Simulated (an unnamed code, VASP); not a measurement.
LaAl3N4 in VASP and in the unnamed code

```
CELL_PARAMETERS angstrom
-2.38335 2.38335 4.23286
2.38335 -2.38335 4.23286
2.38335 2.38335 -4.23286
ATOMIC_POSITIONS crystal
La 0.00000 0.00000 0.00000
N 0.71918 0.71918 0.00000
N 0.00000 0.50000 0.50000
N 0.28082 0.28082 0.00000
N 0.50000 0.00000 0.50000
Al 0.25000 0.75000 0.50000
Al 0.50000 0.50000 0.00000
Al 0.75000 0.25000 0.50000
```

Alike in both runs: task single point; functional r2SCAN; k mesh 6 × 6 × 6; no spin polarisation.

```csv
,VASP,unnamed code
version,VASP 6.6.1,unnamed code
potentials or method,"VASP PAW PBE potentials, release 64 (La, N, Al)","plane waves, PAW"
plane-wave cutoff (eV),660,500
occupations,"gaussian, width 0.01 eV",fixed
valence electrons in the cell,40,40
```

|  | VASP | unnamed code | unnamed code less VASP |
| --- | --- | --- | --- |
| gap on the k mesh at the Fermi level (eV) | 0.59 | 0.55 | -0.032 |
| pressure (GPa) | -5.8 | -5.2 | +0.54 |
| rms of the force components (eV/Å) | 0.007 | 0.021 | +0.0138 |

VASP's potentials were made for PBE, not for r2SCAN.

Spin-orbit coupling is off throughout.

How long it took:

- unnamed code: 7.9 s of wall time on 2 threads of an Arm Neoverse V1, started by `dft run input.yaml --threads 2 --pin off --max-ram 3686MiB --backend cpu --events-out ev --progress --plain --runs-dir out`.

Each time is that of a single run on a host shared with other jobs, which can slow it. A run may also have computed things that aren't shown. The unnamed code was a development build. These times show the scale of the cost.
